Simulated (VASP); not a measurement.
Co: single point with BLYP

Crystal: Co.

```
Co
1.0
     0.00000    2.39710    2.39710
     2.39710    0.00000    2.39710
     2.39710    2.39710    0.00000
Co
2
Direct
  0.12500 0.12500 0.12500
  0.87500 0.87500 0.87500
```

This isn't the form of Co at room conditions, which is hcp.

| Item | Value |
| --- | --- |
| Program | VASP 6.6.1 |
| Task | single point |
| Functional | BLYP |
| Potentials or basis | VASP PAW PBE potentials, release 64 (Co_sv) |
| Cutoff | 690 eV |
| k mesh | 12 × 12 × 12 |
| Occupations | fermi-dirac, width 0.1 eV |
| Spin | no spin polarisation |

```yaml
Pressure: 19.0 GPa
Band_gap_on_the_k_mesh: zero (bands 17 and 18 overlap by 0.84 eV)
```

Levels at points of the mesh, in eV from the Fermi level:
```csv
k point,band 15,band 16,band 17,band 18,band 19,band 20
"(0.00, 0.00, 0.00)",-1.17,-1.17,-1.17,0.32,0.32,14.13
"(0.50, 0.00, 0.00)",-1.51,-0.66,-0.66,0.10,0.10,1.64
"(0.50, 0.50, 0.00)",-1.50,-1.50,0.29,0.29,2.06,2.06
```

It took 49 s on 1 thread of AMD EPYC 9R45 96-Core Processor (Zen 5), with other jobs on the host, peak memory 0.17 GiB.

Caveat: the cell stands under pressure; the PAW data sets were made with another functional, which shifts forces and pressure a little; the run has no spin polarisation. Spin polarisation is off, so any magnetic state and its effect on volume and gap are missing.
